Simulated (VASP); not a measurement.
Write the native input for VASP 6.6.1 that does the following.

| Item | Value |
| --- | --- |
| Task | single point |
| Functional | RPBE |
| Potentials or basis | VASP PAW PBE potentials, release 64 (W_sv, C) |
| Cutoff | 520 eV |
| k mesh | 2 × 2 × 1 |
| Occupations | fermi-dirac, width 0.1 eV |
| Spin | no spin polarisation |
| Dipole correction | no |
| Further INCAR settings | ALGO = Normal; EDIFF = 1e-06; NBANDS = 46 |

The structure of WC lies in POSCAR:

```
WC
1.0
    5.8297530000      0.0000000000      0.0000000000
   -1.4574380000      2.5243570000      0.0000000000
    0.0000000000      0.0000000000      5.6895500000
W C
4 4
Direct
    0.0013125035     -0.0006116409      0.0008677312
   -0.0011667525     -0.0011004783      0.5000574738
    0.4999860419     -0.0003450384     -0.0000766317
    0.4993242389      0.0008013922      0.4995045302
    0.3409700128      0.3487612885      0.2517478535
    0.3308288530      0.3255078422      0.7509405841
    0.8334325942      0.3310858963      0.2461203434
    0.8332984249      0.3403060661      0.7491406174
```

The input as run:

INCAR

```
PREC = Accurate ; ENCUT = 520
EDIFF = 1E-6 ; ISMEAR = -1
SIGMA = 0.1 ; LREAL = F
LASPH = T ; NELM = 120
ALGO = Normal ; ISIF = 2
LWAVE = F ; LCHARG = F
GGA = RP ; NBANDS = 46
GGA_COMPAT = F
```

KPOINTS

```
Automatic mesh
0
Gamma
  2 2 1
```

Potentials or basis: VASP PAW PBE potentials, release 64 (W_sv, C).

Command:

```sh
$ cat potpaw_PBE.64/W_sv/POTCAR potpaw_PBE.64/C/POTCAR > POTCAR
$ mpirun -np 1 vasp_std > vasp.out
```

It gave:

The pressure is 10.1 GPa and the largest force is 0.721 eV/Å. The band gap on the k mesh is 0.05 eV.

Caveat: the k points lie up to 1.10 Å⁻¹ apart, too coarse for converged energies, forces and pressures; the smearing spreads over this small gap; the PAW data sets were made with another functional, which shifts forces and pressure a little; spin-orbit coupling is left out, which moves the levels of the heavy elements.

Wall time 29 s on 1 thread of Intel Xeon 8259CL, on a shared host, peak memory 0.21 GiB.
